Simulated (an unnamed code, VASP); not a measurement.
Pt: VASP beside the unnamed code

File INCAR:

```
ALGO     = Fast           # electronic algorithm
EDIFF    = 1E-6           # SCF threshold, eV
ENCUT    = 520            # plane-wave cutoff, eV
GGA      = PE             # functional
ISIF     = 2              # what is computed and relaxed
ISMEAR   = 0              # smearing method
LASPH    = T              # aspherical terms in the spheres
LCHARG   = F              # write CHGCAR
LREAL    = F              # projectors in reciprocal space
LWAVE    = F              # write WAVECAR
NBANDS   = 50             # bands
NELM     = 60             # most SCF steps
PREC     = Accurate       # precision mode
SIGMA    = 0.15           # smearing width, eV
```

KPOINTS

```
k-points
0
Gamma
  10 10 10
```

POSCAR

```
Pt
1.0
    0.0000000000      3.9158000000      3.9158000000
    3.9158000000      0.0000000000      3.9158000000
    3.9158000000      3.9158000000      0.0000000000
Pt
8
Direct
    0.0000000000      0.0000000000      0.0203150092
    0.0000000000      0.0000000000      0.5000000000
    0.0000000000      0.5000000000      0.0000000000
    0.0000000000      0.5000000000      0.5000000000
    0.5000000000      0.0000000000      0.0000000000
    0.5000000000      0.0000000000      0.5000000000
    0.5000000000      0.5000000000      0.0000000000
    0.5000000000      0.5000000000      0.5000000000
```

Input for the unnamed code:

```yaml
crystal:
  lattice:
    - [0.0, 3.9158, 3.9158]
    - [3.9158, 0.0, 3.9158]
    - [3.9158, 3.9158, 0.0]
  atoms:
    - { symbol: Pt, position: [0.0, 0.0, 0.0203150092] }
    - { symbol: Pt, position: [0.0, 0.0, 0.5] }
    - { symbol: Pt, position: [0.0, 0.5, 0.0] }
    - { symbol: Pt, position: [0.0, 0.5, 0.5] }
    - { symbol: Pt, position: [0.5, 0.0, 0.0] }
    - { symbol: Pt, position: [0.5, 0.0, 0.5] }
    - { symbol: Pt, position: [0.5, 0.5, 0.0] }
    - { symbol: Pt, position: [0.5, 0.5, 0.5] }
basis:
  ecutwfc: 420
kpoints:
  mp_grid: { grid: [10, 10, 10] }
hamiltonian:
  xc: pbe
scf:
  occupations: { method: gaussian, width: 0.15 }
output:
  forces: true
  stress: true
  eigenvalues: true
```

Alike in both runs: task single point; functional PBE; k mesh 10 × 10 × 10; occupations gaussian, width 0.15 eV; no spin polarisation.

|  | VASP | unnamed code |
| --- | --- | --- |
| version | VASP 6.6.1 | unnamed code |
| potentials or method | VASP PAW PBE potentials, release 64 (Pt) | scalar-relativistic, plane waves, PAW |
| plane-wave cutoff (eV) | 520 | 420 |
| valence electrons in the cell | 80 | 144 |

|  | VASP | unnamed code | unnamed code less VASP |
| --- | --- | --- | --- |
| gap on the k mesh at the Fermi level (eV) | none | none | - |
| pressure (GPa) | 11.5 | 12.1 | +0.56 |
| traceless stress, the component that is largest in VASP (GPa) | 0.20 | 0.20 | +0.002 |
| rms of the force components (eV/Å) | 0.411 | 0.414 | +0.0036 |

Atom by atom the forces differ by 0.004 eV/Å (rms over components). A gap of «none» marks a metal or a gap that the smearing closes. The functional is the same, so the differences come from potentials, cutoffs and numerics. VASP's potentials hold 80 valence electrons a cell and the unnamed code's 144, so a difference there can come from the potentials and not from the codes.

Neither program's run includes spin-orbit coupling.

Run times:

- unnamed code: 105 s of wall time on 2 threads of an Intel Xeon at 2.5 GHz (Skylake/Cascade Lake), started by `dft run input.yaml --threads 2 --pin off --max-ram 5120MiB --backend cpu --events-out ev --progress --plain --runs-dir out`.

Each time is that of a single run on a host shared with other jobs, which can slow it. A run may also have computed things that aren't shown. The unnamed code was a development build. These times show the scale of the cost.
